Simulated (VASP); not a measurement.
Wanted: the native input for a VASP 6.6.1 run.

- Task: single point
- Functional: RPBE
- Potentials or basis: VASP PAW PBE potentials, release 64 (La)
- Cutoff: 520 eV
- k mesh: 12 × 12 × 12
- Occupations: fermi-dirac, width 0.1 eV
- Spin: no spin polarisation
- Dipole correction: no
- Further INCAR settings: ALGO = Normal; EDIFF = 1e-06; NBANDS = 12

The structure of La lies in POSCAR:

```
La
1.0
   -2.0940314908      2.0940314908      2.0940314908
    2.0940314908     -2.0940314908      2.0940314908
    2.0940314908      2.0940314908     -2.0940314908
La
1
Direct
    0.0000000000      0.0000000000      0.0000000000
```

This isn't the form of La at room conditions, which is double hcp.

The input as run:

INCAR

```
SYSTEM = La
ALGO = Normal
EDIFF = 1E-6
ENCUT = 520
GGA = RP
ISIF = 2
ISMEAR = -1
LASPH = .TRUE.
LCHARG = .FALSE.
LREAL = .FALSE.
LWAVE = .FALSE.
NBANDS = 12
NELM = 60
PREC = Accurate
SIGMA = 0.1
```

KPOINTS

```
k-points
0
G
  12 12 12
  0 0 0
```

Potentials or basis: VASP PAW PBE potentials, release 64 (La).

Command:

```bash
$ cat potpaw_PBE.64/La/POTCAR > POTCAR
$ mpirun -np 1 vasp_std > vasp.out
```

Results of the run:

```
Pressure               : 2.3 GPa
Band gap on the k mesh : zero (an odd number of electrons rules out a gap without spin polarisation)
```

Caveat: the PAW data sets were made with another functional, which shifts forces and pressure a little; spin-orbit coupling is left out, which moves the levels of the heavy elements.

Run time: 76 s on 1 thread of Intel(R) Xeon(R) Platinum 8259CL CPU @ 2.50GHz (Skylake/Cascade Lake), on a shared host, peak memory 0.19 GiB.
